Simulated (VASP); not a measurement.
Al2O3:

```xyz
5
Lattice="3.0175 0.0000 0.0000 -1.5087 2.6132 0.0000 0.0000 0.0000 7.5746" Properties=species:S:1:pos:R:3 pbc="T T T"
Al    0.0000    0.0000    5.4693
Al    0.0000    0.0000    2.1054
O     0.0000    0.0000    3.7873
O     1.5087    0.8711    6.0638
O     0.0000    1.7421    1.5108
```

```yaml
Program: VASP 6.6.1
Task: relaxation of cell and atoms
Functional: RPBE
Dispersion: D3(BJ)
Potentials_or_basis: VASP PAW PBE potentials, release 64 (Al, O)
Cutoff: 600 eV
k_mesh: 10 × 10 × 4
Occupations: fermi-dirac, width 0.05 eV
Spin: no spin polarisation
```

At the start: pressure -8.0 GPa; volume 11.95 Å³/atom.

Where does the relaxation end?

Over 24 steps the energy falls by 25.0 meV/atom and the volume is 10.69 Å³/atom (-10.5 %); space group P-3m1 (No. 164, to 0.1 Å) before and after.

Step by step:
| step | energy change (eV) | largest force (eV/Å) | pressure (GPa) | volume (Å³) |
| --- | --- | --- | --- | --- |
| 1 | 0.0000 | 0.3602 | -8.03 | 59.73 |
| 2 | -0.0324 | 0.7518 | 7.91 | 54.70 |
| 3 | -0.0840 | 0.2953 | 0.27 | 56.83 |
| 4 | -0.0843 | 0.6534 | 0.09 | 56.40 |
| 5 | -0.0924 | 0.3041 | 0.13 | 56.61 |
| 6 | -0.0970 | 0.1505 | -0.29 | 56.53 |
| 7 | -0.0972 | 0.0853 | -0.22 | 56.54 |
| 8 | -0.0985 | 0.0996 | -0.16 | 56.43 |
| 9 | -0.1023 | 0.1439 | 0.05 | 56.11 |
| 10 | -0.1086 | 0.2403 | 0.49 | 55.45 |
| 11 | -0.1149 | 0.4603 | 1.57 | 54.15 |
| 12 | -0.1152 | 0.4512 | 1.56 | 54.13 |
| 13 | -0.1162 | 0.4243 | 1.51 | 54.09 |
| 14 | -0.1178 | 0.3705 | 1.41 | 53.99 |
| 15 | -0.1206 | 0.2652 | 1.23 | 53.80 |
| 16 | -0.1238 | 0.0939 | 0.89 | 53.42 |
| 17 | -0.1242 | 0.0976 | 0.74 | 53.24 |
| 18 | -0.1244 | 0.0843 | 0.61 | 53.27 |
| 19 | -0.1248 | 0.0441 | 0.24 | 53.38 |
| 20 | -0.1247 | 0.0359 | -0.49 | 53.60 |
| 21 | -0.1249 | 0.0090 | -0.08 | 53.48 |
| 22 | -0.1250 | 0.0083 | -0.08 | 53.47 |
| 23 | -0.1250 | 0.0216 | -0.07 | 53.46 |
| 24 | -0.1250 | 0.0083 | -0.02 | 53.45 |

Final structure:
```
CELL_PARAMETERS angstrom
2.94398 0.00000 0.00000
-1.47199 2.54956 0.00000
0.00000 0.00000 7.12097
ATOMIC_POSITIONS crystal
Al 0.00000 0.00000 0.73384
Al 0.00000 0.00000 0.26616
O 0.00000 0.00000 0.50000
O 0.66667 0.33333 0.82021
O 0.33333 0.66667 0.17979
```

Caveat: the PAW data sets were made with another functional, which shifts forces and pressure a little.

Timing: the RPBE+D3(BJ) cell relaxation behind this (5 atoms in its input) took 4.9 min on one MPI rank of Intel Xeon 6975P-C (Granite Rapids). The command was `mpirun -np 1 vasp_std > vasp.out`. The host was shared with other jobs.
